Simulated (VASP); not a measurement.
# HgS (Metacinnabar) (F-43m) in VASP: further runs, part 2 of 2

VASP 6.6.1. The steps go on from the part before.

### 4 Single point, revPBE

This run uses another cell than the first one, of 27.74 Å³/atom, 1.108 times its volume.

File INCAR:

```
  ALGO = Normal
  EDIFF = 1E-6
  ENCUT = 500
  GGA = RE
  GGA_COMPAT = F
  ISIF = 2
  ISMEAR = -1
  LASPH = T
  LCHARG = F
  LREAL = F
  LWAVE = F
  NBANDS = 16
  NELM = 120
  PREC = Accurate
  SIGMA = 0.05
```

File KPOINTS:

```
k-points
0
Gamma
  8 8 8
```

File POSCAR:

```
HgS
1.0
    0.0000000000      3.0272178993      3.0272178993
    3.0272178993      0.0000000000      3.0272178993
    3.0272178993      3.0272178993      0.0000000000
Hg S
1 1
Direct
    0.0000000000      0.0000000000      0.0000000000
    0.7500000000      0.7500000000      0.7500000000
```

Potentials or basis: VASP PAW PBE potentials, release 64 (Hg, S).

Command:

```console
> cat potpaw_PBE.64/Hg/POTCAR potpaw_PBE.64/S/POTCAR > POTCAR
> mpirun -np 1 vasp_std > vasp.out
```

OUTCAR:

```text
EDIFF = 1E-6
   ENCUT = 500
   GGA = RE
   ISIF = 2
   ISMEAR = -1
   LASPH = T
   LREAL = F
   NELM = 120
   PREC = Accurate

 ion  position               nearest neighbor table
   1  0.000  0.000  0.000-   2 2.62   2 2.62   2 2.62   2 2.62
   2  0.750  0.750  0.750-   1 2.62   1 2.62   1 2.62   1 2.62

  LATTYP: Found a face centered cubic cell.
 ALAT       =     6.0544357986

  Lattice vectors:

 A1 = (   0.0000000000,   3.0272178993,   3.0272178993)
[... 190 lines left out ...]
      6      -4.5700      2.00000
[... 433 lines left out ...]
      3      -5.0065      2.00000
      4      -4.6094      2.00000
      5      -4.5416      2.00000
      6      -4.1715      2.00000
[... 8 lines left out ...]
     15      13.1308      0.00000
     16      13.7700      0.00000

 [... further k-points ...]
[... 5 lines left out ...]
  --------------------------------------------------------------------------------------
  -------------------------------------------------------------------------------------
  Total        0.0591122      0.0591122      0.0591122      0.0000000      0.0000000     -0.0000000
  in kB        1.7069743      1.7069743      1.7069743      0.0000000      0.0000000     -0.0000000
  external PRESSURE =       1.7069743 kB  Pullay stress =       0.0000000 kB

 VOLUME and BASIS-vectors are now :
 -----------------------------------------------------------------------------
  energy-cutoff  :      500.00
  volume of cell :       55.48
      direct lattice vectors                 reciprocal lattice vectors
     0.000000000  3.027217899  3.027217899    -0.165168157  0.165168157  0.165168157
     3.027217899  0.000000000  3.027217899     0.165168157 -0.165168157  0.165168157
     3.027217899  3.027217899  0.000000000     0.165168157  0.165168157 -0.165168157

 POSITION                                       TOTAL-FORCE (eV/Angst)
 -----------------------------------------------------------------------------------
      0.00000      0.00000      0.00000        -0.000000     -0.000000     -0.000000
      4.54083      4.54083      4.54083         0.000000      0.000000      0.000000
 -----------------------------------------------------------------------------------
    total drift:                                0.000000      0.000000      0.000000

  FREE ENERGIE OF THE ION-ELECTRON SYSTEM (eV)
  ---------------------------------------------------
  free  energy   TOTEN  =        -3.9329469108 eV

  energy  without entropy=       -3.9322477869  energy(sigma->0) =       -3.93259735
```

OSZICAR:

```text
N       E                     dE             d eps       ncg     rms          rms(c)
DAV:   1     0.108269629256E+03    0.10827E+03   -0.85071E+03   944   0.975E+02
DAV:   2    -0.111757924068E+00   -0.10838E+03   -0.10090E+03  1128   0.236E+02
DAV:   3    -0.435170894832E+01   -0.42400E+01   -0.42281E+01  1176   0.480E+01
DAV:   4    -0.437975975039E+01   -0.28051E-01   -0.28048E-01  1160   0.397E+00
DAV:   5    -0.438018310597E+01   -0.42336E-03   -0.42335E-03  1168   0.467E-01    0.867E+00
DAV:   6    -0.393691903326E+01    0.44326E+00   -0.74144E-01  1392   0.118E+01    0.694E+00
DAV:   7    -0.393281807132E+01    0.41010E-02   -0.15568E-01  1064   0.274E+00    0.335E+00
DAV:   8    -0.393280636123E+01    0.11710E-04   -0.15027E-02  1080   0.148E+00    0.232E-01
DAV:   9    -0.393272081844E+01    0.85543E-04   -0.17092E-03  1136   0.592E-01    0.652E-02
DAV:  10    -0.393286246021E+01   -0.14164E-03   -0.25591E-04  1120   0.144E-01    0.737E-02
DAV:  11    -0.393295079718E+01   -0.88337E-04   -0.13010E-04  1120   0.962E-02    0.186E-02
DAV:  12    -0.393294554730E+01    0.52499E-05   -0.21933E-05  1112   0.564E-02    0.942E-03
DAV:  13    -0.393294656020E+01   -0.10129E-05   -0.32398E-06  1160   0.110E-02    0.469E-03
DAV:  14    -0.393294691077E+01   -0.35056E-06   -0.95934E-07  1008   0.717E-03
   1 F= -.39329469E+01 E0= -.39325973E+01  d E =-.699124E-03
```

It took 14 s on 1 thread of Intel Xeon Platinum 8488C (Sapphire Rapids), shared host; peak memory 0.18 GiB.

What came out:

| Item | Value |
| --- | --- |
| Free energy | -3.9329 eV |
| Pressure | 0.2 GPa |
| Band gap on the k mesh | zero (filled and empty bands touch) |

Caveat: the PAW data sets were made with another functional, which shifts forces and pressure a little; spin-orbit coupling is left out, which moves the levels of the heavy elements.

### 5 Relaxation of cell and atoms, revPBE

File INCAR:

```
  PREC = Accurate
  ENCUT = 500
  EDIFF = 1E-7
  ISMEAR = -1
  SIGMA = 0.05
  LREAL = F
  LASPH = T
  NELM = 120
  ALGO = Normal
  ISIF = 3
  LWAVE = F
  LCHARG = F
  GGA = RE
  IBRION = 2
  NSW = 80
  EDIFFG = -0.005
  GGA_COMPAT = F
  NELMIN = 4
```

File KPOINTS:

```
Automatic mesh
0
Gamma
  8 8 8
```

File POSCAR:

```
HgS
1.0
    0.0000000000      2.9258500000      2.9258500000
    2.9258500000      0.0000000000      2.9258500000
    2.9258500000      2.9258500000      0.0000000000
Hg S
1 1
Direct
    0.0000000000      0.0000000000      0.0000000000
    0.7500000000      0.7500000000      0.7500000000
```

Command:

```console
> cat potpaw_PBE.64/Hg/POTCAR potpaw_PBE.64/S/POTCAR > POTCAR
> mpirun -np 1 vasp_std > vasp.out
```

It took 38 s on 1 thread of Intel Xeon Platinum 8488C (Sapphire Rapids), shared host; peak memory 0.18 GiB.

It converged, with:

* Free energy: -3.9312 eV
* Relaxed volume: 27.84 Å³/atom
* Relaxed cell: a = 4.286 Å, b = 4.286 Å, c = 4.286 Å, α = 60.00°, β = 60.00°, γ = 60.00°
* Space group after relaxing (to 0.05 Å): F-43m (No. 216)
* Energy gained by relaxing: 48.8 meV/atom
* Ionic steps: 3
* Pressure after relaxing: 0.0 GPa
* Band gap on the k mesh: zero (filled and empty bands touch)

Step by step:
```csv
step,energy change (eV),largest force (eV/Å),pressure (GPa),volume (Å³)
1,0.0000,0.0000,6.18,50.09
2,-0.0906,0.0000,-1.25,57.44
3,-0.0975,0.0000,0.02,55.68
```

Final structure:
```
Hg S
1.0
     0.00000    3.03084    3.03084
     3.03084    0.00000    3.03084
     3.03084    3.03084    0.00000
Hg S
1 1
Direct
  0.00000 0.00000 0.00000
  0.75000 0.75000 0.75000
```

Levels at points of the mesh, in eV from the Fermi level:
```
           k point  band 5  band 6  band 7  band 8  band 9  band 10  band 11  band 12  band 13
(0.00, 0.00, 0.00)   -5.86   -5.86   -0.56   -0.07   -0.07    -0.07     6.14     6.14     6.14
(0.50, 0.00, 0.00)   -5.80   -5.54   -4.82   -0.86   -0.86     1.55     6.81     6.81     6.81
(0.50, 0.50, 0.00)   -5.74   -5.51   -4.45   -1.96   -1.96     3.03     3.72     8.54     9.78
```

Caveat: the PAW data sets were made with another functional, which shifts forces and pressure a little; spin-orbit coupling is left out, which moves the levels of the heavy elements; the volume moved by +11 % from the deposited cell, more than functionals usually miss. Zero-point motion and thermal expansion aren't in these numbers.

### 6 Summary

| task | level | cell | smearing | gap on the mesh (eV) | pressure (GPa) |
| --- | --- | --- | --- | --- | --- |
| single point | PBE | a = 4.138 Å, angles 60.0°, 2 atoms | gaussian 0.03 eV | none | 4.6 |
| single point | BLYP+D4 | a = 4.226 Å, angles 60.0°, 2 atoms | fermi-dirac 0.05 eV | none | 0.4 |
| single point | revPBE | a = 4.281 Å, angles 60.0°, 2 atoms | fermi-dirac 0.05 eV | none | 0.2 |
| relaxation of cell and atoms | revPBE | relaxed from a = 4.138 Å, angles 60.0°, 2 atoms | fermi-dirac 0.05 eV | none | 0.0 |

Alike in all rows: potentials or basis VASP PAW PBE potentials, release 64 (Hg, S); no spin polarisation; k mesh 8 × 8 × 8; cutoff (eV) 500.

Caveats: spin-orbit coupling is left out, which moves the levels of the heavy elements; the PAW data sets were made with another functional, which shifts forces and pressure a little (some runs); pairwise dispersion overbinds metals, which lowers pressure and volume (some runs); the volume moved by +11 % from the deposited cell, more than functionals usually miss (some runs).

Total energies depend on the potentials used, so only differences within one code and one set of settings carry meaning.
